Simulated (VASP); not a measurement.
CaO:

```
Ca O
1.0
     0.00000    2.40650    2.40650
     2.40650    0.00000    2.40650
     2.40650    2.40650    0.00000
Ca O
1 1
Direct
  0.00000 0.00000 0.00000
  0.50000 0.50000 0.50000
```

Base run:

* Program: VASP 6.6.1
* Functional: r2SCAN
* Potentials or basis: VASP PAW PBE potentials, release 64 (Ca_sv, O_h)
* Cutoff: 1100 eV
* k mesh: 9 × 9 × 9
* Occupations: fermi-dirac, width 0.02 eV
* Spin: no spin polarisation

Its results: band gap on the k mesh 4.25 eV (least direct gap 4.63 eV); pressure -0.3 GPa.

**Question.** The run is repeated on the same cell with these changes: functional from r2SCAN to PBE; potentials or basis from VASP PAW PBE potentials, release 64 (Ca_sv, O_h) to VASP PAW PBE potentials, release 64 (Ca_sv, O); cutoff from 1100 eV to 520 eV. What comes out?

**Answer.** Band gap on the k mesh 3.69 eV (least direct gap 4.07 eV); pressure 1.8 GPa.

Caveats: an odd mesh through Γ misses points on the zone boundary, where band edges can lie; the PAW data sets were made with another functional, which shifts forces and pressure a little (at least some runs).

Of two timed runs behind this (inputs of 2 atoms), the shorter took 19 s of wall time and the longer 2.7 min, on one MPI rank of Intel Xeon 6975P-C (Granite Rapids) or Intel Xeon 8481C. Launch command: `mpirun -np 1 vasp_std > vasp.out`. The hosts were shared with other jobs.
